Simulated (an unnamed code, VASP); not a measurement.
Two plane-wave programs on NiPt

```
Ni Pt
1.0
     0.00000    0.00000    3.57832
     2.70994    0.00000    0.00000
     0.00000    5.41988    0.00000
Ni Pt
2 2
Direct
  0.50000 0.50000 0.25000
  0.50000 0.50000 0.75000
  0.00000 0.00000 0.00000
  0.00000 0.00000 0.50000
```

Alike in both runs: task single point; functional LDA; k mesh 7 × 10 × 5; occupations fermi-dirac, width 0.1 eV; collinear spin.

```csv
,VASP,unnamed code
version,VASP 6.6.1,unnamed code
potentials or method,"VASP PAW LDA potentials, release 64 (Ni, Pt)","PAW with the unnamed code's default frozen-core files, scalar-relativistic"
plane-wave cutoff (eV),600,420
valence electrons in the cell,40,72
```

VASP gave:

| Item | Value |
| --- | --- |
| pressure (GPa) | -12.0 |
| traceless stress, the component that is largest in VASP (GPa) | 0.26 |
| net moment per atom (μB) | 0.28 |
| size of the moment on the site where the two differ most (μB) | 0.39 |

Q: Estimate the unnamed code's values.

A: Pressure (GPa): -12.0; traceless stress, the component that is largest in VASP (GPa): 0.44; net moment per atom (μB): 0.40; size of the moment on the site where the two differ most (μB): 0.56.

The net moments are unlike, so the other rows may belong to different states. LDA's correlation is that of Perdew and Zunger in VASP and of Perdew and Wang (1992) in the unnamed code. Site moments also hang on the region over which each program counts them. VASP's potentials hold 40 valence electrons a cell and the unnamed code's 72, so a difference there can come from the potentials and not from the codes. The unnamed code's warnings: seeded moment not kept.

Spin-orbit coupling is off throughout.

Cost of the runs:

- unnamed code: 18 s of wall time on 2 threads of an Intel Xeon Platinum 8488C (Sapphire Rapids), started by `dft run input.yaml --threads 2 --pin off --max-ram 6144MiB --backend cpu --events-out ev --progress --plain --runs-dir out`.

Each time is that of a single run on a host shared with other jobs, which can slow it. A time includes anything else that the run computed. The unnamed code was a development build. These times show the scale of the cost.
